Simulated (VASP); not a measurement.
A run of VASP 6.6.1:

Contents of INCAR:

```
SYSTEM = Hf8O15
PREC     = Accurate       ! precision mode
ENCUT    = 520            ! plane-wave cutoff, eV
EDIFF    = 1E-6           ! SCF threshold, eV
ISMEAR   = -1             ! smearing method
SIGMA    = 0.01           ! smearing width, eV
LREAL    = .FALSE.        ! projectors in reciprocal space
LASPH    = .TRUE.         ! aspherical terms in the spheres
NELM     = 120            ! most SCF steps
ALGO     = Normal         ! electronic algorithm
ISIF     = 2              ! what is computed and relaxed
LWAVE    = .FALSE.        ! write WAVECAR
LCHARG   = .TRUE.         ! write CHGCAR
GGA      = PE             ! functional
LELF     = .TRUE.         ! ELF
LVHAR    = .TRUE.       
NBANDS   = 102            ! bands
GGA_COMPAT= .FALSE.
```

The input KPOINTS:

```
Automatic mesh
0
Gamma
  2 2 2
  0.5 0.5 0.5
```

File POSCAR:

```
Hf8O15
1.0
   -3.6047748000      3.6047748000      5.2647067900
    3.6047748000     -3.6047748000      5.2647067900
    3.6047748000      3.6047748000     -5.2647067900
Hf O
8 15
Direct
   -0.0216732900     -0.0332892700      0.4884830600
    0.0151462900      0.4889796600     -0.0344583500
    0.5055759100     -0.0107662400     -0.0356944600
    0.4910593000      0.4706625900      0.4953173000
   -0.0234971000     -0.0389659300     -0.0308903100
    0.0270196700      0.5031182400      0.4955896000
    0.5159239900      0.0018791600      0.4976482900
    0.4797284000      0.4473872700     -0.0401835900
    0.1063195900      0.3199295400      0.6954601300
    0.0078543900      0.8229339700      0.1848483800
    0.4814043500      0.3175197100      0.1617309600
    0.5827424800     -0.1715598000      0.6857028700
    0.3498210900      0.6801191800      0.1635599000
    0.8514472000      0.1755296500      0.1711541400
    0.8694946400      0.6004755800      0.6965684300
    0.1596611300      0.4874812100      0.2894086800
    0.1569022700      0.8861685500      0.7633565500
    0.6563104400      0.3860930000      0.7688677600
    0.6613663000      1.0107004500      0.3062384900
    0.2973501700      0.1356016500      0.2981308700
    0.3839769300      0.6113815300      0.7657417200
    0.8793802400      0.1085494300      0.7656843400
    0.8014889000      0.6288531600      0.2941380000
```

Potentials or basis: VASP PAW PBE potentials, release 64 (Hf_pv, O).

Launch:

```console
$ cat potpaw_PBE.64/Hf_pv/POTCAR potpaw_PBE.64/O/POTCAR > POTCAR
$ mpirun -np 1 vasp_std > vasp.out
```

Hardware: 1 thread of Oxide Virtual Turin-like Processor, with other jobs on the host.

Estimate the wall time of this run.

Run time: 4.8 min on 1 thread of Oxide Virtual Turin-like Processor (shared host), peak memory 0.42 GiB. Counts: scf iterations 16, k points 4.
